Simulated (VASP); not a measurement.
# C41O in VASP: a series of runs

The runs below take C41O through single point, with PBE+D3(BJ).

Everything below comes from runs of VASP 6.6.1. Logs are shortened: lines on timing, memory, paths and dates and some standing lists are left out, and cuts for length are marked.

## 1. The cell of the first run

The cell holds a slab with vacuum, 42 atoms: a = 7.295 Å, b = 8.539 Å, c = 23.581 Å, α = 90.00°, β = 90.00°, γ = 112.97°.

## 2. Single point, PBE+D3(BJ)

The input, INCAR:

```
PREC = Accurate ; ENCUT = 520
EDIFF = 1E-6 ; ISMEAR = 0
SIGMA = 0.05 ; LREAL = Auto
LASPH = True ; NELM = 80
ALGO = Normal ; ISIF = 2
LWAVE = False ; LCHARG = False
LDIPOL = True ; IDIPOL = 3
DIPOL = 0.5 0.5 0.285 ; GGA = PE
IVDW = 12 ; NBANDS = 112
LUSENCCL = False
```

The input, KPOINTS:

```
Automatic mesh
0
Gamma
  4 4 1
```

The input, POSCAR:

```
C41O
1.0
    7.2946484380      0.0000000000      0.0000000000
   -3.3317658956      7.8620301879      0.0000000000
    0.0000000000      0.0000000000     23.5809581711
C O
41 1
Direct
    0.2500899670      0.1666966556      0.1696283913
    0.2500899670      0.6666966556      0.1696283913
    0.7500899670      0.1666966556      0.1696283913
    0.7500899670      0.6666966556      0.1696283913
    0.2499100331      0.3333033444      0.1696283913
    0.2499100331      0.8333033444      0.1696283913
    0.7499100330      0.3333033444      0.1696283913
    0.7499100331      0.8333033444      0.1696283913
    0.2500899670      0.4166966557      0.2218942371
    0.2500899670      0.9166966557      0.2218942371
    0.7500899670      0.4166966557      0.2218942371
    0.7500899670      0.9166966557      0.2218942371
    0.2499100331      0.0833033444      0.2218942371
    0.2499100331      0.5833033444      0.2218942371
    0.7499100331      0.0833033444      0.2218942371
    0.7499100331      0.5833033444      0.2218942371
    0.2500106166      0.1676584830      0.2741412246
    0.2500106166      0.6676584830      0.2741412246
    0.7500106166      0.1676584830      0.2741412246
    0.7500106166      0.6676584830      0.2741412246
    0.2499893834      0.3323415170      0.2741412246
    0.2499893834      0.8323415170      0.2741412246
    0.7499893834      0.3323415170      0.2741412246
    0.7499893834      0.8323415170      0.2741412246
    0.2500643137      0.4183240206      0.3266192408
    0.2500643137      0.9183240206      0.3266192408
    0.7500643137      0.4183240206      0.3266192408
    0.7500643137      0.9183240206      0.3266192408
    0.2499356863      0.0816759794      0.3266192408
    0.2499356863      0.5816759794      0.3266192408
    0.7499356863      0.0816759794      0.3266192408
    0.7499356863      0.5816759794      0.3266192408
    0.2498811848      0.1772167637      0.3744953071
    0.2498811848      0.6772167637      0.3744953071
    0.7498811848      0.1772167637      0.3744953071
    0.7498811848      0.6772167637      0.3744953071
    0.2501188152      0.3227832363      0.3744953071
    0.2501188152      0.8227832363      0.3744953071
    0.7501188152      0.3227832363      0.3744953071
    0.7501188152      0.8227832363      0.3744953071
    0.6248811848      0.1772167637      0.5504847630
    0.6248811848      0.1772167637      0.5017166005
```

Potentials or basis: VASP PAW PBE potentials, release 64 (C, O).

Started as:

```bash
$ cat potpaw_PBE.64/C/POTCAR potpaw_PBE.64/O/POTCAR > POTCAR
$ mpirun -np 1 vasp_std > vasp.out
```

OUTCAR:

```text
PREC = Accurate
   ENCUT = 520
   EDIFF = 1E-6
   ISMEAR = 0
   LREAL = Auto
   LASPH = True
   NELM = 80
   ISIF = 2
   GGA = PE
   IVDW = 12
 IVDW          = 12

 ion  position               nearest neighbor table
   1  0.250  0.167  0.170-  13 1.42   5 1.42
   2  0.250  0.667  0.170-  14 1.42   6 1.42
   3  0.750  0.167  0.170-  15 1.42   7 1.42
   4  0.750  0.667  0.170-  16 1.42   8 1.42
   5  0.250  0.333  0.170-   9 1.42   1 1.42
   6  0.250  0.833  0.170-  10 1.42   2 1.42
   7  0.750  0.333  0.170-  11 1.42   3 1.42
   8  0.750  0.833  0.170-  12 1.42   4 1.42
   9  0.250  0.417  0.222-   5 1.42  14 1.42  21 1.43
  10  0.250  0.917  0.222-   6 1.42  13 1.42  22 1.43
  11  0.750  0.417  0.222-   7 1.42  16 1.42  23 1.43
  12  0.750  0.917  0.222-   8 1.42  15 1.42  24 1.43
  13  0.250  0.083  0.222-   1 1.42  10 1.42  17 1.43
  14  0.250  0.583  0.222-   2 1.42   9 1.42  18 1.43
[... 16 lines left out ...]
  31  0.750  0.082  0.327-  35 1.39  28 1.40  19 1.44
  32  0.750  0.582  0.327-  36 1.39  27 1.40  20 1.44
  33  0.250  0.177  0.374-  37 1.24  29 1.39
  34  0.250  0.677  0.374-  38 1.24  30 1.39
  35  0.750  0.177  0.374-  39 1.24  31 1.39
  36  0.750  0.677  0.374-  40 1.24  32 1.39
  37  0.250  0.323  0.374-  33 1.24  25 1.39
  38  0.250  0.823  0.374-  34 1.24  26 1.39
  39  0.750  0.323  0.374-  35 1.24  27 1.39
  40  0.750  0.823  0.374-  36 1.24  28 1.39
  41  0.625  0.177  0.550-  42 1.15
  42  0.625  0.177  0.502-  41 1.15

  LATTYP: Found a simple monoclinic cell.
 ALAT       =     7.2946484380
 B/A-ratio  =     3.2326380595
 C/A-ratio  =     1.1705654015
 COS(beta)  =    -0.3901884672

  Lattice vectors:

 A1 = (   7.2946484380,   0.0000000000,   0.0000000000)
 A2 = (   0.0000000000,   0.0000000000, -23.5809581711)
 A3 = (  -3.3317658956,   7.8620301879,   0.0000000000)

Analysis of symmetry for initial positions (statically):
=====================================================================
 Subroutine PRICEL returns:
 Original cell was already a primitive cell.

 Routine SETGRP: Setting up the symmetry group for a
 simple monoclinic supercell.

 Subroutine GETGRP returns: Found  1 space group operations
 (whereof  1 operations were pure point group operations)
 out of a pool of  4 trial point group operations.

The static configuration has the point symmetry C_1 .

Analysis of symmetry for dynamics (positions and initial velocities):
=====================================================================
 Subroutine PRICEL returns:
 Original cell was already a primitive cell.

 Routine SETGRP: Setting up the symmetry group for a
 simple monoclinic supercell.

 Subroutine GETGRP returns: Found  1 space group operations
 (whereof  1 operations were pure point group operations)
 out of a pool of  4 trial point group operations.

The dynamic configuration has the point symmetry C_1 .

 Subroutine INISYM returns: Found  1 space group operations
 (whereof  1 operations are pure point group operations),
 and found     1 'primitive' translations

----------------------------------------------------------------------------------------

                                     Primitive cell

  volume of cell :    1352.3855

  direct lattice vectors                    reciprocal lattice vectors
     7.294648438  0.000000000  0.000000000     0.137086798  0.058094552 -0.000000000
    -3.331765896  7.862030188  0.000000000     0.000000000  0.127193610  0.000000000
     0.000000000  0.000000000 23.580958171     0.000000000 -0.000000000  0.042407098

  length of vectors
     7.294648438  8.538863078 23.580958171     0.148888439  0.127193610  0.042407098

  position of ions in fractional coordinates (direct lattice)
     0.250089967  0.166696656  0.169628391
     0.250089967  0.666696656  0.169628391
     0.750089967  0.166696656  0.169628391
     0.750089967  0.666696656  0.169628391
     0.249910033  0.333303344  0.169628391
     0.249910033  0.833303344  0.169628391
[... 34 lines left out ...]
     0.624881185  0.177216764  0.550484763
     0.624881185  0.177216764  0.501716601

  ion indices of the primitive-cell ions
   primitive index   ion index
                 1           1
                 2           2
                 3           3
                 4           4
                 5           5
                 6           6
[... 34 lines left out ...]
                41          41
                42          42

----------------------------------------------------------------------------------------

 KPOINTS: Automatic mesh

Automatic generation of k-mesh.
 Grid dimensions read from file:
 generate k-points for:    4    4    1

 Generating k-lattice:

  Cartesian coordinates                     Fractional coordinates (reciprocal lattice)
     0.034271700  0.014523638 -0.000000000     0.250000000  0.000000000  0.000000000
     0.000000000  0.031798402  0.000000000     0.000000000  0.250000000  0.000000000
     0.000000000 -0.000000000  0.042407098     0.000000000  0.000000000  1.000000000

  Length of vectors
     0.037222110  0.031798402  0.042407098

  Shift w.r.t. Gamma in fractional coordinates (k-lattice)
     0.000000000  0.000000000  0.000000000

 Subroutine IBZKPT returns following result:
 ===========================================

 Found     10 irreducible k-points:

 Following reciprocal coordinates:
            Coordinates               Weight
  0.000000  0.000000  0.000000      1.000000
  0.250000  0.000000  0.000000      2.000000
  0.500000  0.000000  0.000000      1.000000
  0.000000  0.250000  0.000000      2.000000
  0.250000  0.250000  0.000000      2.000000
  0.500000  0.250000  0.000000      2.000000
 -0.250000  0.250000  0.000000      2.000000
  0.000000  0.500000  0.000000      1.000000
  0.250000  0.500000  0.000000      2.000000
  0.500000  0.500000  0.000000      1.000000
   k-points           NKPTS =     10   k-points in BZ     NKDIM =     10   number of bands    NBANDS=    112
   number of dos      NEDOS =    301   number of ions     NIONS =     42
   total plane-waves  NPLWV = 622080
   dimension x,y,z NGX =    54 NGY =   64 NGZ =  180
   dimension x,y,z NGXF=   108 NGYF=  128 NGZF=  360
   ions per type =              41   1
   NGX,Y,Z   is equivalent  to a cutoff of  12.31, 12.46, 12.69 a.u.
   NGXF,Y,Z  is equivalent  to a cutoff of  24.61, 24.92, 25.38 a.u.
 SYSTEM =  unknown system
   PREC   = accura    normal or accurate (medium, high low for compatibility)
   ISTART =      0    job   : 0-new  1-cont  2-samecut
   ICHARG =      2    charge: 1-file 2-atom 10-const
   ISPIN  =      1    spin polarized calculation?
   LNONCOLLINEAR =      F non collinear calculations
   LSORBIT =      F    spin-orbit coupling
   LASPH  =      T    aspherical Exc in radial PAW
   ENCUT  =  520.0 eV  38.22 Ry    6.18 a.u.  13.56 15.88 43.84*2*pi/ulx,y,z
   NELM   =     80;   NELMIN=  2; NELMDL= -5     # of ELM steps
   EDIFF  = 0.1E-05   stopping-criterion for ELM
   LREAL  =      T    real-space projection
   EDIFFG = 0.1E-04   stopping-criterion for IOM
   NSW    =      0    number of steps for IOM
   IBRION =     -1    ionic relax: 0-MD 1-quasi-New 2-CG
   NFREE  =      0    steps in history (QN), initial steepest desc. (CG)
   ISIF   =      2    stress and relaxation
   ISYM   =      2    0-nonsym 1-usesym 2-fastsym
   POTIM  = 0.5000    time-step for ionic-motion
   TEBEG  =    0.0;   TEEND  =   0.0 temperature during run
   PSTRESS=    0.0 pullay stress
   NELECT =     170.0000    total number of electrons
   NUPDOWN=      -1.0000    fix difference up-down
   EMIN   =  10.00;   EMAX   =-10.00  energy-range for DOS
   EFERMI =   0.00;   METHOD = LEGACY
   ISMEAR =     0;   SIGMA  =   0.05  broadening in eV -4-tet -1-fermi 0-gaus
   EFERMI_NEDOS =   21; number of points for ismear=-14 and -15
   IALGO  =     38    algorithm
   IMIX   =      4    mixing-type and parameters
     AMIX     =   0.40;   BMIX     =  1.00
     AMIX_MAG =   1.60;   BMIX_MAG =  1.00
  volume/ion in A,a.u.               =      32.20       217.29
  Fermi-wavevector in a.u.,A,eV,Ry     =   0.820083  1.549732  9.150402  0.672536
  Thomas-Fermi vector in A             =   1.931002
   LORBIT       =      0    0 simple, 1 ext, 2 COOP (PROOUT), +10 PAW based schemes
   GGA     = PE    functional components
   LHFCALC =     F    Hartree Fock is set to
   AEXX    =    0.0000 exact exchange contribution
   IVDW    =    12    specifies the selected vdW correction
   LEPSILON=     F    determine dielectric tensor
   LRPA    =     F    only Hartree local field effects (RPA)
 non-spin polarized calculation
 Gauss-broadening in eV      SIGMA  =   0.05
  energy-cutoff  :      520.00
  volume of cell :     1352.39
 maximum number of plane-waves:     36453
   NGX = 27   NGY = 31   NGZ = 87

 dipolmoment           0.000000      0.000000      0.122271 electrons x Angstroem

 number of electron     169.9999999 magnetization

 dipolmoment           0.000000      0.000000     -0.283082 electrons x Angstroem

 Free energy of the ion-electron system (eV)
  ---------------------------------------------------
  ext. energy  EPLUGINS =         0.00000000
  ---------------------------------------------------
  free energy    TOTEN  =      -344.82364907 eV

  energy without entropy =     -344.80765187  energy(sigma->0) =     -344.81565047

 E-fermi :  -3.2542     XC(G=0):  -3.7259

 val. band max:       -3.2583565294   @ k =   0.5000   0.2500   0.0000
 cond. band min:      -3.2488324270   @ k =  -0.2500   0.2500   0.0000
 fundamental gap:      0.0095241024
 Fermi energy:        -3.2542147371

 k-point     1 :       0.0000    0.0000    0.0000
  band No.  band energies     occupation
      1     -26.9239      2.00000
      2     -22.0192      2.00000
      3     -21.7394      2.00000
      4     -20.6459      2.00000
      5     -20.5209      2.00000
      6     -20.3853      2.00000
[... 89 lines left out ...]
     96      -1.1968      0.00000
     97      -1.0452      0.00000

 k-point     2 :       0.2500    0.0000    0.0000
  band No.  band energies     occupation
      1     -26.9239      2.00000
      2     -21.9803      2.00000
      3     -21.7826      2.00000
      4     -20.6469      2.00000
      5     -20.5596      2.00000
      6     -20.3457      2.00000
[... 889 lines left out ...]
     96      -0.3317      0.00000
     97      -0.3295      0.00000
 [bands above 97 left out]

------------------------ aborting loop because EDIFF is reached ----------------------------------------

 vacuum level on the upper side and lower side of the slab       (xc-potential included)        -0.441         0.432

 Edisp (eV)   -4.74815

 E8    (eV) :    -1.4122

  FORCE on cell =-STRESS in cart. coord.  units (eV):
  Direction    XX          YY          ZZ          XY          YZ          ZX
  --------------------------------------------------------------------------------------
  -------------------------------------------------------------------------------------
  Total       0.00204    -5.62987   -10.44252     2.38417    -0.07947    -0.10938
  in kB       0.00241    -6.66974   -12.37130     2.82454    -0.09415    -0.12958
  external pressure =       -6.35 kB  Pullay stress =        0.00 kB

 VOLUME and BASIS-vectors are now :
 -----------------------------------------------------------------------------
  energy-cutoff  :      520.00
  volume of cell :     1352.39
      direct lattice vectors                 reciprocal lattice vectors
     7.294648438  0.000000000  0.000000000     0.137086798  0.058094552 -0.000000000
    -3.331765896  7.862030188  0.000000000     0.000000000  0.127193610  0.000000000
     0.000000000  0.000000000 23.580958171     0.000000000 -0.000000000  0.042407098

 POSITION                                       TOTAL-FORCE (eV/Angst)
 -----------------------------------------------------------------------------------
      1.26892      1.31057      4.00000        -2.574649      6.075548      1.103286
     -0.39696      5.24159      4.00000        -2.575189      6.074616      1.103230
      4.91625      1.31057      4.00000        -2.577687      6.079898      1.101956
      3.25037      5.24159      4.00000        -2.574202      6.075377      1.103672
      0.71252      2.62044      4.00000         2.574654     -6.075629      1.103154
     -0.95337      6.55146      4.00000         2.575169     -6.074983      1.103351
[... 34 lines left out ...]
      3.96784      1.39328     12.98096         0.007141      0.005098     -0.726156
      3.96784      1.39328     11.83096        -0.046446     -0.031509      0.829828
 -----------------------------------------------------------------------------------
    total drift:                               -0.000103      0.004731     -0.086113

  FREE ENERGIE OF THE ION-ELECTRON SYSTEM (eV)
  ---------------------------------------------------
  free  energy   TOTEN  =      -349.5718004208 eV

  energy  without entropy=     -349.5558032241  energy(sigma->0) =     -349.56380182

 vacuum level on the upper side and lower side of the slab         2.359         3.253
```

Wall time 3.8 min (1 × NVIDIA H100 80GB with 1 thread of AMD EPYC 7R13 (Zen 3), shared host); peak memory 2.4 GiB.

What came out:

- Free energy: -349.5718 eV
- Largest force: 6.695 eV/Å
- Band gap on the k mesh: 0.01 eV (least direct gap 0.03 eV)
- Dispersion energy per atom: -0.113 eV

Forces in eV/Å, atoms in the order of the input:
```
C   -2.575  6.076  1.103
C   -2.575  6.075  1.103
C   -2.578  6.080  1.102
C   -2.574  6.075  1.104
C    2.575 -6.076  1.103
C    2.575 -6.075  1.103
C    2.578 -6.080  1.102
C    2.574 -6.076  1.104
C   -0.161  0.380 -1.156
C   -0.161  0.380 -1.157
C   -0.162  0.376 -1.155
C   -0.161  0.380 -1.158
C    0.161 -0.380 -1.156
C    0.161 -0.380 -1.157
C    0.160 -0.379 -1.155
C    0.161 -0.381 -1.158
C    0.002 -0.005  0.017
C    0.002 -0.005  0.017
C    0.000 -0.006  0.008
C    0.001 -0.003  0.017
C   -0.003  0.005  0.017
C   -0.002  0.005  0.017
C   -0.006  0.008  0.007
C   -0.001  0.003  0.017
C    0.002  0.019 -0.010
C    0.003  0.021 -0.008
C    0.017 -0.004 -0.001
C    0.004  0.022 -0.012
C   -0.001 -0.020 -0.007
C   -0.003 -0.020 -0.010
C   -0.009 -0.006  0.010
C    0.000 -0.021 -0.012
C    0.035 -0.079  0.049
C    0.036 -0.079  0.050
C    0.047 -0.039 -0.039
C    0.033 -0.077  0.048
C   -0.034  0.079  0.052
C   -0.035  0.080  0.049
C   -0.016  0.076  0.000
C   -0.034  0.077  0.049
C    0.007  0.005 -0.726
O   -0.046 -0.032  0.830
```

## 3. Single point, PBE+D3(BJ)

The input, INCAR:

```
  PREC = Accurate
  ENCUT = 520
  EDIFF = 1E-7
  ISMEAR = 0
  SIGMA = 0.05
  LREAL = Auto
  LASPH = T
  NELM = 100
  ALGO = Normal
  ISIF = 2
  LWAVE = F
  LCHARG = T
  LDIPOL = T
  IDIPOL = 3
  DIPOL = 0.5 0.5 0.285
  GGA = PE
  IVDW = 12
  LELF = T
  LVHAR = T
  LVACPOTAV = T
  NBANDS = 112
  LUSENCCL = F
```

The input, KPOINTS:

```
regular mesh
0
Gamma
  4 4 1
```

POSCAR, as its differences from that of step 2:

```diff
@@ -48,3 +48,3 @@
     0.7501188152      0.8227832363      0.3744953071
-    0.6248811848      0.1772167637      0.5504847630
-    0.6248811848      0.1772167637      0.5017166005
+    0.6248811848      0.4272167637      0.5504847630
+    0.6248811848      0.4272167637      0.5017166005
```

Potentials or basis: VASP PAW PBE potentials, release 64 (C, O).

Started as:

```bash
$ cat potpaw_PBE.64/C/POTCAR potpaw_PBE.64/O/POTCAR > POTCAR
$ mpirun -np 1 vasp_std > vasp.out
```

It took 5.5 min on 1 × NVIDIA H100 80GB with 1 thread of AMD EPYC 7R13 (Zen 3), shared host; peak memory 2.4 GiB.

It converged, with:

```yaml
Free_energy: -349.6073 eV
Largest_force: 6.693 eV/Å
Band_gap_on_the_k_mesh: 0.01 eV (least direct gap 0.03 eV)
Dispersion_energy_per_atom: -0.113 eV
```

Forces on the atoms (eV/Å):
```
C   -2.576  6.078  1.103
C   -2.576  6.078  1.103
C   -2.574  6.079  1.103
C   -2.578  6.076  1.103
C    2.576 -6.078  1.103
C    2.576 -6.078  1.104
C    2.574 -6.079  1.103
C    2.578 -6.076  1.103
C   -0.161  0.380 -1.156
C   -0.161  0.381 -1.157
C   -0.161  0.381 -1.155
C   -0.162  0.379 -1.157
C    0.162 -0.380 -1.156
C    0.162 -0.381 -1.157
C    0.159 -0.379 -1.156
C    0.162 -0.381 -1.156
C    0.003 -0.005  0.015
C    0.002 -0.005  0.016
C    0.004 -0.010  0.014
C    0.001 -0.002  0.015
C   -0.002  0.004  0.016
C   -0.002  0.004  0.017
C   -0.002  0.001  0.015
C   -0.003  0.006  0.016
C    0.003  0.020 -0.005
C    0.001  0.022 -0.010
C   -0.004  0.027  0.015
C    0.005  0.016 -0.009
C   -0.003 -0.019 -0.007
C   -0.002 -0.022 -0.010
C   -0.005 -0.006 -0.011
C    0.000 -0.027  0.006
C    0.035 -0.074  0.050
C    0.034 -0.079  0.050
C    0.024 -0.064  0.070
C    0.027 -0.048  0.023
C   -0.034  0.074  0.048
C   -0.034  0.078  0.048
C   -0.005  0.039 -0.003
C   -0.031  0.061  0.061
C    0.004  0.001 -0.740
O   -0.015  0.010  0.725
```

Levels at points of the mesh, in eV from the valence-band top:
```tsv
k point	band 82	band 83	band 84	band 85	band 86	band 87	band 88	band 89
(0.00, 0.00, 0.00)	-0.87	-0.80	-0.20	-0.02	0.04	0.58	0.64	0.74
(0.50, 0.00, 0.00)	-0.91	-0.91	-0.14	-0.13	0.24	0.24	0.83	0.85
(0.00, 0.50, 0.00)	-1.03	-1.03	-1.02	-1.02	0.58	0.58	0.60	0.61
(0.50, 0.50, 0.00)	-1.11	-1.11	-0.76	-0.76	0.48	0.48	0.70	0.70
```

(Continued in part 2 of 2.)
